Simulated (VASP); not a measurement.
# Ni (P6_3/mmc) in VASP: a series of runs

Ni is run at these levels: PBE; tasks: single point.

Everything below comes from runs of VASP 6.6.1. Logs are shortened: lines on timing, memory, paths and dates and some standing lists are left out, and cuts for length are marked.

## 1. The cell of the first run

The structure is hexagonal, space group P6_3/mmc (No. 194). The conventional cell has a = 2.483 Å, b = 2.483 Å, c = 4.089 Å, α = 90.00°, β = 90.00°, γ = 120.00°. Ni (site symmetry -6m2) has 12 Ni at 2.48 to 2.50 Å within 3.3 Å.

This isn't the form of Ni at room conditions, which is fcc.

## 2. Single point, PBE

Contents of INCAR:

```
SYSTEM = Ni
ALGO = Normal
EDIFF = 1E-6
ENCUT = 600
GGA = PE
GGA_COMPAT = .FALSE.
ISIF = 2
ISMEAR = 0
LASPH = .TRUE.
LCHARG = .FALSE.
LREAL = .FALSE.
LWAVE = .FALSE.
NBANDS = 17
NELM = 120
PREC = Accurate
SIGMA = 0.05
```

Contents of KPOINTS:

```
k-points
0
G
  20 20 10
  0 0 0
```

Contents of POSCAR:

```
Ni
1.0
    2.4829135151      0.0000000000      0.0000000000
   -1.2414567576      2.1502661795      0.0000000000
    0.0000000000      0.0000000000      4.0886268684
Ni
2
Direct
    0.3333333333      0.6666666667      0.7500000000
    0.6666666667      0.3333333333      0.2500000000
```

Potentials or basis: VASP PAW PBE potentials, release 64 (Ni).

Started as:

```bash
> cat potpaw_PBE.64/Ni/POTCAR > POTCAR
> mpirun -np 1 vasp_std > vasp.out
```

OUTCAR:

```text
SYSTEM = Ni
   EDIFF = 1E-6
   ENCUT = 600
   GGA = PE
   ISIF = 2
   ISMEAR = 0
   LASPH = .TRUE.
   LREAL = .FALSE.
   NELM = 120
   PREC = Accurate

 ion  position               nearest neighbor table
   1  0.333  0.667  0.750-   2 2.50   2 2.50   2 2.50   2 2.50   2 2.50   2 2.50
   2  0.667  0.333  0.250-   1 2.50   1 2.50   1 2.50   1 2.50   1 2.50   1 2.50

  LATTYP: Found a hexagonal cell.
 ALAT       =     2.4829135151
 C/A-ratio  =     1.6467053095

  Lattice vectors:

 A1 = (   2.4829135151,   0.0000000000,   0.0000000000)
 A2 = (  -1.2414567576,   2.1502661795,   0.0000000000)
 A3 = (   0.0000000000,   0.0000000000,   4.0886268684)

Analysis of symmetry for initial positions (statically):
=====================================================================
 Subroutine PRICEL returns:
 Original cell was already a primitive cell.

 Routine SETGRP: Setting up the symmetry group for a
 hexagonal supercell.

 Subroutine GETGRP returns: Found 24 space group operations
 (whereof 12 operations were pure point group operations)
 out of a pool of 24 trial point group operations.

The static configuration has the point symmetry D_3d.
 The point group associated with its full space group is D_6h.

Analysis of symmetry for dynamics (positions and initial velocities):
=====================================================================
 Subroutine PRICEL returns:
 Original cell was already a primitive cell.

 Routine SETGRP: Setting up the symmetry group for a
 hexagonal supercell.

 Subroutine GETGRP returns: Found 24 space group operations
 (whereof 12 operations were pure point group operations)
 out of a pool of 24 trial point group operations.

The dynamic configuration has the point symmetry D_3d.
 The point group associated with its full space group is D_6h.

 Subroutine INISYM returns: Found 24 space group operations
 (whereof 12 operations are pure point group operations),
 and found     1 'primitive' translations

----------------------------------------------------------------------------------------

                                     Primitive cell

  volume of cell :      21.8289

  direct lattice vectors                    reciprocal lattice vectors
     2.482913515  0.000000000  0.000000000     0.402752651  0.232529351  0.000000000
    -1.241456758  2.150266179  0.000000000     0.000000000  0.465058703  0.000000000
     0.000000000  0.000000000  4.088626868     0.000000000  0.000000000  0.244580890

  length of vectors
[... 83 lines left out ...]
   LREAL  =      F    real-space projection
   EDIFFG = 0.1E-04   stopping-criterion for IOM
   NSW    =      0    number of steps for IOM
   IBRION =     -1    ionic relax: 0-MD 1-quasi-New 2-CG
   NFREE  =      0    steps in history (QN), initial steepest desc. (CG)
   ISIF   =      2    stress and relaxation
   ISYM   =      2    0-nonsym 1-usesym 2-fastsym
   POTIM  = 0.5000    time-step for ionic-motion
   TEBEG  =    0.0;   TEEND  =   0.0 temperature during run
   PSTRESS=    0.0 pullay stress
   NELECT =      20.0000    total number of electrons
   NUPDOWN=      -1.0000    fix difference up-down
   EMIN   =  10.00;   EMAX   =-10.00  energy-range for DOS
   EFERMI =   0.00;   METHOD = LEGACY
   ISMEAR =     0;   SIGMA  =   0.05  broadening in eV -4-tet -1-fermi 0-gaus
   EFERMI_NEDOS =   21; number of points for ismear=-14 and -15
   IALGO  =     38    algorithm
   IMIX   =      4    mixing-type and parameters
     AMIX     =   0.40;   BMIX     =  1.00
     AMIX_MAG =   1.60;   BMIX_MAG =  1.00
  volume/ion in A,a.u.               =      10.91        73.65
  Fermi-wavevector in a.u.,A,eV,Ry     =   1.590039  3.004738 34.398569  2.528223
  Thomas-Fermi vector in A             =   2.688795
   LORBIT       =      0    0 simple, 1 ext, 2 COOP (PROOUT), +10 PAW based schemes
   GGA     = PE    functional components
   LHFCALC =     F    Hartree Fock is set to
   AEXX    =    0.0000 exact exchange contribution
   IVDW    =     0    specifies the selected vdW correction
   LEPSILON=     F    determine dielectric tensor
   LRPA    =     F    only Hartree local field effects (RPA)
 non-spin polarized calculation
 Gauss-broadening in eV      SIGMA  =   0.05
  energy-cutoff  :      600.00
  volume of cell :       21.83
 maximum number of plane-waves:       758
 NGX is ok and might be reduce to    20
   NGX =  9   NGY =  9   NGZ = 17

 number of electron      19.9999997 magnetization

 Free energy of the ion-electron system (eV)
  ---------------------------------------------------
  ext. energy  EPLUGINS =         0.00000000
  ---------------------------------------------------
  free energy    TOTEN  =       -10.77496349 eV

  energy without entropy =      -10.76157815  energy(sigma->0) =      -10.76827082

 E-fermi :   9.1457     XC(G=0): -13.2331

 val. band max:        9.1452905576   @ k =   0.3000  -0.0000   0.1000
 cond. band min:       9.1459507788   @ k =   0.2500   0.1000   0.1000
 fundamental gap:      0.0006602213
 Fermi energy:         9.1456825040

 k-point     1 :       0.0000    0.0000    0.0000
  band No.  band energies     occupation
      1       0.3258      2.00000
      2       4.7423      2.00000
      3       7.2886      2.00000
      4       7.3692      2.00000
      5       7.3692      2.00000
      6       7.6390      2.00000
[... 457 lines left out ...]
      4       6.5302      2.00000
      5       7.3461      2.00000
      6       7.3592      2.00000
[... 9 lines left out ...]
     16      27.5306      0.00000
     17      28.8296      0.00000

 [... further k-points ...]

------------------------ aborting loop because EDIFF is reached ----------------------------------------

  FORCE on cell =-STRESS in cart. coord.  units (eV):
  Direction    XX          YY          ZZ          XY          YZ          ZX
  --------------------------------------------------------------------------------------
  -------------------------------------------------------------------------------------
  Total       -0.1950662     -0.1950662     -0.0549656      0.0000000      0.0000000      0.0000000
  in kB      -14.3173086    -14.3173086     -4.0343209      0.0000000      0.0000000      0.0000000
  external PRESSURE =     -10.8896460 kB  Pullay stress =       0.0000000 kB

 VOLUME and BASIS-vectors are now :
 -----------------------------------------------------------------------------
  energy-cutoff  :      600.00
  volume of cell :       21.83
      direct lattice vectors                 reciprocal lattice vectors
     2.482913515  0.000000000  0.000000000     0.402752651  0.232529351  0.000000000
    -1.241456758  2.150266179  0.000000000     0.000000000  0.465058703  0.000000000
     0.000000000  0.000000000  4.088626868     0.000000000  0.000000000  0.244580890

 POSITION                                       TOTAL-FORCE (eV/Angst)
 -----------------------------------------------------------------------------------
     -0.00000      1.43351      3.06647         0.000000     -0.000000      0.000000
      1.24146      0.71676      1.02216        -0.000000      0.000000      0.000000
 -----------------------------------------------------------------------------------
    total drift:                               -0.000000      0.000000     -0.000000

  FREE ENERGIE OF THE ION-ELECTRON SYSTEM (eV)
  ---------------------------------------------------
  free  energy   TOTEN  =       -10.7749634896 eV

  energy  without entropy=      -10.7615781512  energy(sigma->0) =      -10.76827082
```

Wall time 1.8 min (1 thread of Oxide Virtual Turin-like, shared host); peak memory 0.18 GiB.

Results:

| Quantity | Value |
| --- | --- |
| Free energy | -10.7750 eV |
| Pressure | -1.1 GPa |
| Band gap on the k mesh | zero (bands 10 and 11 overlap by 0.53 eV) |

Caveat: the run has no spin polarisation.

## 3. Single point, PBE, collinear spin, antiferromagnetic start

Contents of INCAR:

```
SYSTEM = Ni
ALGO = Normal ; EDIFF = 1E-6
ENCUT = 600 ; GGA = PE
GGA_COMPAT = .FALSE. ; ISIF = 2
ISMEAR = 0 ; ISPIN = 2
LASPH = .TRUE. ; LCHARG = .FALSE.
LMAXMIX = 4 ; LORBIT = 11
LREAL = .FALSE. ; LWAVE = .FALSE.
MAGMOM = 0.8 -0.8 ; NBANDS = 21
NELM = 200 ; PREC = Accurate
SIGMA = 0.05
```

KPOINTS is that of step 2.

POSCAR is that of step 2.

Potentials or basis: VASP PAW PBE potentials, release 64 (Ni).

Started as:

```bash
> cat potpaw_PBE.64/Ni/POTCAR > POTCAR
> mpirun -np 1 vasp_std > vasp.out
```

Run time: 6.1 min. Hardware: 1 thread of Oxide Virtual Turin-like, shared host; peak memory 0.28 GiB.

Results (log left out):

```yaml
Free_energy: -10.7842 eV
Pressure: -0.7 GPa
Band_gap_on_the_k_mesh: zero (filled and empty bands overlap)
Net_moment: 0.00 μB per cell
Site_moments: Ni +0.30, -0.30 μB
Valence_electrons_inside_the_program's_atomic_spheres: Ni 9.31
```

Stress tensor (GPa, compression positive):
```
-1.32  0.00  0.00
 0.00 -1.32  0.00
 0.00  0.00  0.57
```

Levels at points of the mesh, in eV from the Fermi level:
Spin up:
```tsv
k point	band 7	band 8	band 9	band 10	band 11	band 12	band 13	band 14
(0.00, 0.00, 0.00)	-1.44	-1.10	-1.10	-0.23	-0.14	-0.14	5.91	22.75
(0.50, 0.00, 0.00)	-1.47	-0.20	0.04	0.24	1.57	3.41	9.52	10.03
(0.00, 0.00, 0.50)	-1.70	-1.70	-0.48	-0.48	-0.38	-0.38	14.37	14.46
(0.50, 0.00, 0.50)	-0.60	-0.33	-0.17	0.25	1.68	1.72	7.07	7.16
```
Spin down:
```csv
k point,band 8,band 9,band 10,band 11,band 12,band 13
"(0.00, 0.00, 0.00)",-1.10,-1.10,-0.23,-0.14,-0.14,5.91
"(0.50, 0.00, 0.00)",-0.20,0.04,0.24,1.57,3.41,9.52
"(0.00, 0.00, 0.50)",-1.70,-0.48,-0.48,-0.38,-0.38,14.37
"(0.50, 0.00, 0.50)",-0.33,-0.17,0.25,1.68,1.72,7.07
```

## 4. Single point, PBE, collinear spin, ferromagnetic start

Contents of INCAR:

```
PREC = Accurate
ENCUT = 600
EDIFF = 1E-6
ISMEAR = 0
SIGMA = 0.05
LREAL = False
LASPH = True
NELM = 200
ALGO = Normal
ISIF = 2
LWAVE = False
LCHARG = True
ISPIN = 2
MAGMOM = 0.5 0.5
LORBIT = 11
LMAXMIX = 4
GGA = PE
LELF = True
LVHAR = True
NBANDS = 21
GGA_COMPAT = False
```

Contents of KPOINTS:

```
Automatic mesh
0
Gamma
  20 20 10
```

POSCAR is that of step 3.

Started as:

```bash
> cat potpaw_PBE.64/Ni/POTCAR > POTCAR
> mpirun -np 1 vasp_std > vasp.out
```

Wall time 6 min (1 thread of Oxide Virtual Turin-like, shared host); peak memory 0.27 GiB.

Results (log left out):

```
Free energy                                           : -10.8900 eV
Pressure                                              : -0.1 GPa
Net moment                                            : 1.27 μB per cell
Site moments                                          : Ni +0.65 μB
Valence electrons inside the program's atomic spheres : Ni 9.30
```

Levels at points of the mesh, in eV from the Fermi level:
Spin up:
```tsv
k point	band 7	band 8	band 9	band 10	band 11	band 12	band 13	band 14	band 15	band 16
(0.00, 0.00, 0.00)	-2.08	-1.66	-1.66	-0.74	-0.74	-0.40	5.51	22.64	24.49	24.49
(0.50, 0.00, 0.00)	-2.05	-0.62	-0.57	-0.51	1.15	3.02	9.26	9.79	12.32	13.21
(0.00, 0.00, 0.50)	-2.38	-2.38	-1.02	-1.02	-1.02	-1.02	14.15	14.15	23.35	23.35
(0.50, 0.00, 0.50)	-1.01	-1.01	-0.55	-0.55	1.44	1.44	6.75	6.75	18.21	18.21
```
Spin down:
```
           k point  band 5  band 6  band 7  band 8  band 9  band 10  band 11  band 12  band 13  band 14
(0.00, 0.00, 0.00)   -1.67   -1.39   -1.39   -0.97   -0.97    -0.45    -0.01    -0.01     5.92    22.49
(0.50, 0.00, 0.00)   -1.75   -1.73   -1.38    0.15    0.17     0.27     1.62     3.40     9.37     9.90
(0.00, 0.00, 0.50)   -1.71   -1.71   -1.71   -1.71   -0.30    -0.30    -0.30    -0.30    14.29    14.29
(0.50, 0.00, 0.50)   -0.89   -0.89   -0.39   -0.39    0.22     0.22     1.59     1.59     7.07     7.07
```

## 5. Overview

```tsv
spin	gap on the mesh (eV)	pressure (GPa)	moment (μB)
off	none	-1.1	-
collinear, antiferromagnetic start	none	-0.7	0.00
collinear, ferromagnetic start	none	-0.1	1.27
```

Alike in all rows: task single point; level PBE; potentials or basis VASP PAW PBE potentials, release 64 (Ni); cell as given; k mesh 20 × 20 × 10; cutoff (eV) 600; smearing gaussian 0.05 eV.

Absolute energies hang on the potentials; compare differences alone.
